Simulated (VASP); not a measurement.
Input of a VASP 6.6.1 run:

Contents of INCAR:

```
SYSTEM = Al15ZnN15
  PREC = Accurate
  ENCUT = 520
  EDIFF = 1E-6
  ISMEAR = -1
  SIGMA = 0.01
  LREAL = Auto
  LASPH = .True.
  NELM = 120
  ALGO = Normal
  ISIF = 2
  LWAVE = .False.
  LCHARG = .False.
  GGA = PE
  NELECT = 130.0
  NBANDS = 87
  GGA_COMPAT = .False.
```

Contents of KPOINTS:

```
Automatic mesh
0
Gamma
  1 1 1
  0 0 0
```

POSCAR

```
Al15ZnN15
1.0
    6.2595139102      0.0000000601      0.0000000000
   -3.1297570100      5.4208980298      0.0000000000
    0.0000000000      0.0000000000     10.0348065900
Al Zn N
15 1 15
Direct
    0.3328116966      0.1702252500      0.1837242768
    0.3367157309      0.1645585072      0.7575202810
    0.1559654941      0.3346269702      0.9917082323
    0.3347619700      0.6608917892      0.2450453735
    0.1671846772      0.7923617259      0.5056186885
    0.3423330529      0.6653777018      0.7529280716
    0.1661109576      0.8236352190      0.9972137870
    0.8236146843      0.1682132339      0.2447304159
    0.6987674382      0.3659392414      0.5104616760
    0.8252453713      0.1595085285      0.7532047350
    0.6784381400      0.3455463163      0.9951589173
    0.8391354790      0.6748145705      0.2460434579
    0.6667475187      0.8359874672      0.4999497259
    0.8382681398      0.6770577585      0.7492871176
    0.6680681486      0.8345609889      0.9993066599
    0.1421361600      0.3336843075      0.5167258675
    0.1556436798      0.3298741895      0.1862576691
    0.3344852130      0.1663791604      0.9608126420
    0.1624702405      0.3221223159      0.7166057488
    0.3447037019      0.6545667721      0.4361984179
    0.1708124857      0.8321573535      0.1908401416
    0.3363593296      0.6662985763      0.9417712195
    0.1799902273      0.8374547294      0.6899999300
    0.7843944709      0.1589147269      0.4368728605
    0.6701597310      0.3463656757      0.1867394525
    0.8240658346      0.1647155057      0.9417605588
    0.6654977146      0.3399728140      0.6955938911
    0.8556289912      0.6888069476      0.4437490195
    0.6678695841      0.8343294785      0.1927359035
    0.8407986742      0.6746212777      0.9378681878
    0.6676734404      0.8338992644      0.6901423467
```

Potentials or basis: VASP PAW PBE potentials, release 64 (Al, Zn, N).

Launch:

```sh
$ cat potpaw_PBE.64/Al/POTCAR potpaw_PBE.64/Zn/POTCAR potpaw_PBE.64/N/POTCAR > POTCAR
$ mpirun -np 1 vasp_gam > vasp.out
```

What does it give for the largest force?

0.065 eV/Å.

Forces on the atoms (eV/Å):
```
Al  -0.004  0.007 -0.002
Al   0.000 -0.001 -0.005
Al   0.003 -0.003  0.001
Al  -0.002 -0.001  0.002
Al  -0.004 -0.017 -0.006
Al   0.000 -0.004 -0.005
Al  -0.001  0.000 -0.003
Al   0.002  0.005 -0.001
Al  -0.003  0.003  0.001
Al   0.006  0.006  0.000
Al  -0.002 -0.002 -0.004
Al   0.004 -0.005  0.002
Al   0.001 -0.003 -0.005
Al   0.001  0.001 -0.003
Al   0.003  0.003 -0.006
Zn   0.008 -0.028  0.000
N   -0.010  0.007  0.004
N   -0.001  0.002 -0.005
N   -0.003 -0.003  0.037
N    0.018  0.056 -0.028
N    0.000 -0.006  0.000
N    0.000 -0.003  0.004
N   -0.001  0.000  0.011
N   -0.019 -0.024 -0.024
N    0.006  0.000  0.010
N    0.002  0.000  0.003
N    0.004 -0.001  0.013
N   -0.012  0.009 -0.006
N   -0.001 -0.001  0.007
N    0.000 -0.002  0.006
N    0.002  0.006  0.000
```

Caveat: the k points lie up to 1.16 Å⁻¹ apart, too coarse for converged energies, forces and pressures; the cell carries a net charge on a neutralising background, which shifts energy and pressure.

Run time: the PBE single point behind this (31 atoms in its input) took 60 s of wall time on one MPI rank of AMD EPYC 7R43 (Zen 3). The host was shared with other jobs, which can slow a run.
